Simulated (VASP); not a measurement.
Wanted: the native input for a VASP 6.6.1 run.

- Task: single point
- Functional: PBE
- Dispersion: D3(BJ)
- Potentials or basis: VASP PAW PBE potentials, release 64 (Pt, Te, H)
- Cutoff: 400 eV
- k mesh: 9 × 9 × 1
- Occupations: gaussian, width 0.05 eV
- Spin: collinear spin
- Starting moments: [0.0, 0.0, 0.0, 1.0] μB
- Dipole correction: yes
- Further INCAR settings: ALGO = Normal; EDIFF = 1e-06; NBANDS = 24; NELMDL = -8

The structure of Te2HPt lies in POSCAR:

```
Te2HPt
1.0
    3.9737191184      0.0000000000      0.0000000000
   -1.9868595592      3.4413417041      0.0000000000
    0.0000000000      0.0000000000     18.3162551744
Pt Te H
1 2 1
Direct
    0.0000000000      0.0000000000      0.2952638264
    0.3333333333      0.6666666667      0.3721424008
    0.6666666667      0.3333333333      0.2183852519
    0.6666666667      0.8333333333      0.4474879855
```

These files were run (other wordings do the same):

INCAR

```
ALGO = Normal ; DIPOL = 0.5 0.5 0.333
EDIFF = 1E-6 ; ENCUT = 400
GGA = PE ; GGA_COMPAT = F
IDIPOL = 3 ; ISIF = 2
ISMEAR = 0 ; ISPIN = 2
IVDW = 12 ; LASPH = T
LCHARG = F ; LDIPOL = T
LMAXMIX = 4 ; LORBIT = 11
LREAL = F ; LWAVE = F
MAGMOM = 0 0 0 1 ; NBANDS = 24
NELM = 200 ; NELMDL = -8
PREC = Accurate ; SIGMA = 0.05
```

KPOINTS

```
k-points
0
Gamma
  9 9 1
```

Potentials or basis: VASP PAW PBE potentials, release 64 (Pt, Te, H).

Command:

```console
$ cat potpaw_PBE.64/Pt/POTCAR potpaw_PBE.64/Te/POTCAR potpaw_PBE.64/H/POTCAR > POTCAR
$ mpirun -np 1 vasp_std > vasp.out
```

Results of the run:

* Largest force: 0.808 eV/Å
* Net moment: 0.00 μB per cell
* Valence electrons inside the program's atomic spheres: Pt 9.42; Te 3.37, 3.33; H 0.50
* Dispersion energy per atom: -0.279 eV

Wall time 3.5 min on 1 thread of Intel(R) Xeon(R) 6975P-C (Granite Rapids) (shared host), peak memory 0.47 GiB.
